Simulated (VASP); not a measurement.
# Nb2PdSe4 (R-3m) in VASP: single point with PBE

Aim: the single point of Nb2PdSe4 with PBE.

All numbers are computed with VASP 6.6.1; they aren't measurements. Logs are shortened: lines on timing, memory, paths and dates and some standing lists are left out, and cuts for length are marked.

## Step 1: The cell of the first run

Symmetry: R-3m, No. 166, trigonal system. Conventional cell: a = 8.210 Å, b = 8.210 Å, c = 10.062 Å, α = 90.00°, β = 90.00°, γ = 120.00°. Within 3.3 Å of Nb (site symmetry 3m) lie 4 Se at 2.50 to 2.51 Å and 1 Pd at 2.54 Å. Within 3.3 Å of Pd (site symmetry -3m) lie 2 Nb at 2.54 Å. Se (site symmetry 2/m) has 2 Nb at 2.51 Å and 2 Se at 2.90 Å within 3.3 Å. Within 3.3 Å of Se (site symmetry -3m) lie 2 Nb at 2.50 Å and 6 Se at 2.90 Å.

The cell was generated, and may not be a known phase.

## Step 2: Single point, PBE

INCAR

```
SYSTEM = Nb2PdSe4
PREC     = Accurate       ! precision mode
ENCUT    = 500            ! plane-wave cutoff, eV
EDIFF    = 1E-6           ! SCF threshold, eV
ISMEAR   = 0              ! smearing method
SIGMA    = 0.15           ! smearing width, eV
LREAL    = .False.        ! projectors in reciprocal space
LASPH    = .True.         ! aspherical terms in the spheres
NELM     = 120            ! most SCF steps
ALGO     = Normal         ! electronic algorithm
ISIF     = 2              ! what is computed and relaxed
LWAVE    = .False.        ! write WAVECAR
LCHARG   = .False.        ! write CHGCAR
GGA      = PE             ! functional
NBANDS   = 39             ! bands
GGA_COMPAT= .False.
```

KPOINTS

```
Automatic mesh
0
Gamma
  2 2 2
  0 0 0
```

POSCAR

```
Nb2PdSe4
1.0
    4.1050819028      2.3700701416      3.3539868587
   -4.1050819028      2.3700701416      3.3539868587
    0.0000000000     -4.7401402833      3.3539868587
Nb Pd Se
2 1 4
Direct
    0.2520162546      0.2520162546      0.2520162546
    0.7479837454      0.7479837454      0.7479837454
    0.0000000000      0.0000000000      0.0000000000
    0.5000000000      0.5000000000      0.0000000000
    0.0000000000      0.5000000000      0.5000000000
    0.5000000000      0.0000000000      0.5000000000
    0.5000000000      0.5000000000      0.5000000000
```

Potentials or basis: VASP PAW PBE potentials, release 64 (Nb_sv, Pd, Se).

Run with:

```console
$ cat potpaw_PBE.64/Nb_sv/POTCAR potpaw_PBE.64/Pd/POTCAR potpaw_PBE.64/Se/POTCAR > POTCAR
$ mpirun -np 1 vasp_std > vasp.out
```

OUTCAR:

```text
SYSTEM = Nb2PdSe4
   PREC = Accurate
   ENCUT = 500
   EDIFF = 1E-6
   ISMEAR = 0
   LREAL = .False.
   LASPH = .True.
   NELM = 120
   ISIF = 2
   GGA = PE

 ion  position               nearest neighbor table
   1  0.252  0.252  0.252-   7 2.50   4 2.51   6 2.51   5 2.51   3 2.54
   2  0.748  0.748  0.748-   7 2.50   4 2.51   6 2.51   5 2.51   3 2.54
   3  0.000  0.000  0.000-   1 2.54   2 2.54
   4  0.500  0.500  0.000-   1 2.51   2 2.51
   5  0.000  0.500  0.500-   1 2.51   2 2.51
   6  0.500  0.000  0.500-   1 2.51   2 2.51
   7  0.500  0.500  0.500-   1 2.50   2 2.50

  LATTYP: Found a trigonal (rhomboedric) cell.
 ALAT       =     5.8067338283
 COS(alpha) =     0.0004378322

  Lattice vectors:

 A1 = (   4.1050819028,   2.3700701416,   3.3539868587)
 A2 = (  -4.1050819028,   2.3700701416,   3.3539868587)
 A3 = (   0.0000000000,  -4.7401402833,   3.3539868587)

Analysis of symmetry for initial positions (statically):
=====================================================================
 Subroutine PRICEL returns:
 Original cell was already a primitive cell.

 Routine SETGRP: Setting up the symmetry group for a
 trigonal (rhombohedral) supercell.

 Subroutine GETGRP returns: Found 12 space group operations
 (whereof 12 operations were pure point group operations)
 out of a pool of 12 trial point group operations.

The static configuration has the point symmetry D_3d.

Analysis of symmetry for dynamics (positions and initial velocities):
=====================================================================
 Subroutine PRICEL returns:
 Original cell was already a primitive cell.

 Routine SETGRP: Setting up the symmetry group for a
 trigonal (rhombohedral) supercell.

 Subroutine GETGRP returns: Found 12 space group operations
 (whereof 12 operations were pure point group operations)
 out of a pool of 12 trial point group operations.

The dynamic configuration has the point symmetry D_3d.

 Subroutine INISYM returns: Found 12 space group operations
 (whereof 12 operations are pure point group operations),
 and found     1 'primitive' translations

----------------------------------------------------------------------------------------

                                     Primitive cell

  volume of cell :     195.7923

  direct lattice vectors                    reciprocal lattice vectors
     4.105081903  2.370070142  3.353986859     0.121800250  0.070321407  0.099384210
    -4.105081903  2.370070142  3.353986859    -0.121800250  0.070321407  0.099384210
     0.000000000 -4.740140283  3.353986859     0.000000000 -0.140642814  0.099384210

  length of vectors
     5.806733828  5.806733828  5.806733828     0.172213885  0.172213885  0.172213885

  position of ions in fractional coordinates (direct lattice)
     0.252016255  0.252016255  0.252016255
     0.747983745  0.747983745  0.747983745
     0.000000000  0.000000000  0.000000000
     0.500000000  0.500000000  1.000000000
     0.000000000  0.500000000  0.500000000
     0.500000000  0.000000000  0.500000000
     0.500000000  0.500000000  0.500000000

  ion indices of the primitive-cell ions
   primitive index   ion index
                 1           1
                 2           2
                 3           3
                 4           4
                 5           5
                 6           6
                 7           7

----------------------------------------------------------------------------------------

 KPOINTS: Automatic mesh

Automatic generation of k-mesh.
 Grid dimensions read from file:
 generate k-points for:    2    2    2

 Generating k-lattice:

  Cartesian coordinates                     Fractional coordinates (reciprocal lattice)
     0.060900125  0.035160703  0.049692105     0.500000000  0.000000000 -0.000000000
    -0.060900125  0.035160703  0.049692105     0.000000000  0.500000000 -0.000000000
     0.000000000 -0.070321407  0.049692105    -0.000000000 -0.000000000  0.500000000

  Length of vectors
     0.086106942  0.086106942  0.086106942

  Shift w.r.t. Gamma in fractional coordinates (k-lattice)
     0.000000000  0.000000000  0.000000000

 Subroutine IBZKPT returns following result:
 ===========================================

 Found      4 irreducible k-points:

 Following reciprocal coordinates:
            Coordinates               Weight
  0.000000  0.000000  0.000000      1.000000
  0.500000  0.000000  0.000000      3.000000
  0.500000  0.500000  0.000000      3.000000
  0.500000  0.500000  0.500000      1.000000
   k-points           NKPTS =      4   k-points in BZ     NKDIM =      4   number of bands    NBANDS=     39
   number of dos      NEDOS =    301   number of ions     NIONS =      7
   total plane-waves  NPLWV =  74088
   dimension x,y,z NGX =    42 NGY =   42 NGZ =   42
   dimension x,y,z NGXF=    84 NGYF=   84 NGZF=   84
   ions per type =               2   1   4
   NGX,Y,Z   is equivalent  to a cutoff of  12.02, 12.02, 12.02 a.u.
   NGXF,Y,Z  is equivalent  to a cutoff of  24.05, 24.05, 24.05 a.u.
 SYSTEM =  Nb2PdSe4
   PREC   = accura    normal or accurate (medium, high low for compatibility)
   ISTART =      0    job   : 0-new  1-cont  2-samecut
   ICHARG =      2    charge: 1-file 2-atom 10-const
   ISPIN  =      1    spin polarized calculation?
   LNONCOLLINEAR =      F non collinear calculations
   LSORBIT =      F    spin-orbit coupling
   LASPH  =      T    aspherical Exc in radial PAW
   ENCUT  =  500.0 eV  36.75 Ry    6.06 a.u.  10.59 10.59 10.59*2*pi/ulx,y,z
   NELM   =    120;   NELMIN=  2; NELMDL= -5     # of ELM steps
   EDIFF  = 0.1E-05   stopping-criterion for ELM
   LREAL  =      F    real-space projection
   EDIFFG = 0.1E-04   stopping-criterion for IOM
   NSW    =      0    number of steps for IOM
   IBRION =     -1    ionic relax: 0-MD 1-quasi-New 2-CG
   NFREE  =      0    steps in history (QN), initial steepest desc. (CG)
   ISIF   =      2    stress and relaxation
   ISYM   =      2    0-nonsym 1-usesym 2-fastsym
   POTIM  = 0.5000    time-step for ionic-motion
   TEBEG  =    0.0;   TEEND  =   0.0 temperature during run
   PSTRESS=    0.0 pullay stress
   NELECT =      60.0000    total number of electrons
   NUPDOWN=      -1.0000    fix difference up-down
   EMIN   =  10.00;   EMAX   =-10.00  energy-range for DOS
   EFERMI =   0.00;   METHOD = LEGACY
   ISMEAR =     0;   SIGMA  =   0.15  broadening in eV -4-tet -1-fermi 0-gaus
   EFERMI_NEDOS =   21; number of points for ismear=-14 and -15
   IALGO  =     38    algorithm
   IMIX   =      4    mixing-type and parameters
     AMIX     =   0.40;   BMIX     =  1.00
     AMIX_MAG =   1.60;   BMIX_MAG =  1.00
  volume/ion in A,a.u.               =      27.97       188.75
  Fermi-wavevector in a.u.,A,eV,Ry     =   1.103723  2.085734 16.574674  1.218204
  Thomas-Fermi vector in A             =   2.240185
   LORBIT       =      0    0 simple, 1 ext, 2 COOP (PROOUT), +10 PAW based schemes
   GGA     = PE    functional components
   LHFCALC =     F    Hartree Fock is set to
   AEXX    =    0.0000 exact exchange contribution
   IVDW    =     0    specifies the selected vdW correction
   LEPSILON=     F    determine dielectric tensor
   LRPA    =     F    only Hartree local field effects (RPA)
 non-spin polarized calculation
 Gauss-broadening in eV      SIGMA  =   0.15
  energy-cutoff  :      500.00
  volume of cell :      195.79
 maximum number of plane-waves:      4972
   NGX = 21   NGY = 21   NGZ = 21

 number of electron      60.0000012 magnetization

 Free energy of the ion-electron system (eV)
  ---------------------------------------------------
  ext. energy  EPLUGINS =         0.00000000
  ---------------------------------------------------
  free energy    TOTEN  =       -37.04724265 eV

  energy without entropy =      -36.91981725  energy(sigma->0) =      -36.98352995

 E-fermi :   3.8627     XC(G=0):  -9.0748

 val. band max:        3.8105229380   @ k =   0.5000   0.0000   0.0000
 cond. band min:       4.0094270477   @ k =   0.5000   0.0000   0.0000
 fundamental gap:      0.1989041097
 Fermi energy:         3.8626834552

 k-point     1 :       0.0000    0.0000    0.0000
  band No.  band energies     occupation
      1     -52.0265      2.00000
      2     -52.0255      2.00000
      3     -28.2090      2.00000
      4     -28.1845      2.00000
      5     -28.1104      2.00000
      6     -28.1104      2.00000
[... 31 lines left out ...]
     38       6.7839      0.00000
     39       6.8920      0.00000

 k-point     2 :       0.5000    0.0000    0.0000
  band No.  band energies     occupation
      1     -52.0267      2.00000
      2     -52.0252      2.00000
      3     -28.2038      2.00000
      4     -28.1899      2.00000
      5     -28.1096      2.00000
      6     -28.1092      2.00000
[... 31 lines left out ...]
     38       5.6871      0.00000
     39       6.3683      0.00000

 k-point     3 :       0.5000    0.5000    0.0000
  band No.  band energies     occupation
      1     -52.0266      2.00000
      2     -52.0253      2.00000
      3     -28.2087      2.00000
      4     -28.1850      2.00000
      5     -28.1108      2.00000
      6     -28.1091      2.00000
[... 31 lines left out ...]
     38       6.3343      0.00000
     39       6.6266      0.00000

 k-point     4 :       0.5000    0.5000    0.5000
  band No.  band energies     occupation
      1     -52.0265      2.00000
      2     -52.0254      2.00000
      3     -28.2042      2.00000
      4     -28.1896      2.00000
      5     -28.1104      2.00000
      6     -28.1104      2.00000
[... 31 lines left out ...]
     38       6.3621      0.00000
     39       6.7562      0.00000

------------------------ aborting loop because EDIFF is reached ----------------------------------------

  FORCE on cell =-STRESS in cart. coord.  units (eV):
  Direction    XX          YY          ZZ          XY          YZ          ZX
  --------------------------------------------------------------------------------------
  -------------------------------------------------------------------------------------
  Total       -0.3569509     -0.3569509      0.6788818      0.0000000     -0.0000000      0.0000000
  in kB       -2.9209450     -2.9209450      5.5553203      0.0000000     -0.0000000      0.0000000
  external PRESSURE =      -0.0955232 kB  Pullay stress =       0.0000000 kB

 VOLUME and BASIS-vectors are now :
 -----------------------------------------------------------------------------
  energy-cutoff  :      500.00
  volume of cell :      195.79
      direct lattice vectors                 reciprocal lattice vectors
     4.105081903  2.370070142  3.353986859     0.121800250  0.070321407  0.099384210
    -4.105081903  2.370070142  3.353986859    -0.121800250  0.070321407  0.099384210
     0.000000000 -4.740140283  3.353986859     0.000000000 -0.140642814  0.099384210

 POSITION                                       TOTAL-FORCE (eV/Angst)
 -----------------------------------------------------------------------------------
      0.00000     -0.00000      2.53578         0.000000      0.000000     -0.025271
      0.00000     -0.00000      7.52618         0.000000     -0.000000      0.025271
      0.00000      0.00000      0.00000         0.000000     -0.000000     -0.000000
      0.00000      2.37007      3.35399         0.000000     -0.000000      0.000000
     -2.05254     -1.18504      3.35399        -0.000000     -0.000000     -0.000000
      2.05254     -1.18504      3.35399        -0.000000     -0.000000     -0.000000
      0.00000     -0.00000      5.03098         0.000000     -0.000000      0.000000
 -----------------------------------------------------------------------------------
    total drift:                               -0.000000      0.000000     -0.000000

  FREE ENERGIE OF THE ION-ELECTRON SYSTEM (eV)
  ---------------------------------------------------
  free  energy   TOTEN  =       -37.0472426470 eV

  energy  without entropy=      -36.9198172546  energy(sigma->0) =      -36.98352995
```

It took 41 s on 1 thread of Intel Xeon 8481C, shared host; peak memory 0.26 GiB.

What came out:

* Free energy: -37.0472 eV
* Pressure: 0.0 GPa
* Largest force: 0.025 eV/Å
* Band gap on the k mesh: zero (filled and empty bands touch)

Forces on the atoms (eV/Å):
```
Nb   0.000  0.000 -0.025
Nb   0.000  0.000  0.025
Pd   0.000  0.000  0.000
Se   0.000  0.000  0.000
Se   0.000  0.000  0.000
Se   0.000  0.000  0.000
Se   0.000  0.000  0.000
```

Stress tensor (GPa, compression positive):
```
-0.29  0.00  0.00
 0.00 -0.29  0.00
 0.00  0.00  0.56
```

Levels at points of the mesh, in eV from the Fermi level:
| k point | band 28 | band 29 | band 30 | band 31 | band 32 | band 33 |
| --- | --- | --- | --- | --- | --- | --- |
| (0.00, 0.00, 0.00) | -0.37 | -0.35 | -0.35 | 0.44 | 0.44 | 0.51 |
| (0.50, 0.00, 0.00) | -0.44 | -0.25 | -0.05 | 0.15 | 0.73 | 1.01 |
| (0.50, 0.50, 0.00) | -1.31 | -0.08 | -0.06 | -0.05 | 0.22 | 1.11 |
| (0.50, 0.50, 0.50) | -1.46 | -1.23 | -0.45 | 0.18 | 0.25 | 0.25 |

Caveat: the k points lie up to 0.54 Å⁻¹ apart.

The gap in the log of VASP goes by the Fermi energy; the results here count the filled bands.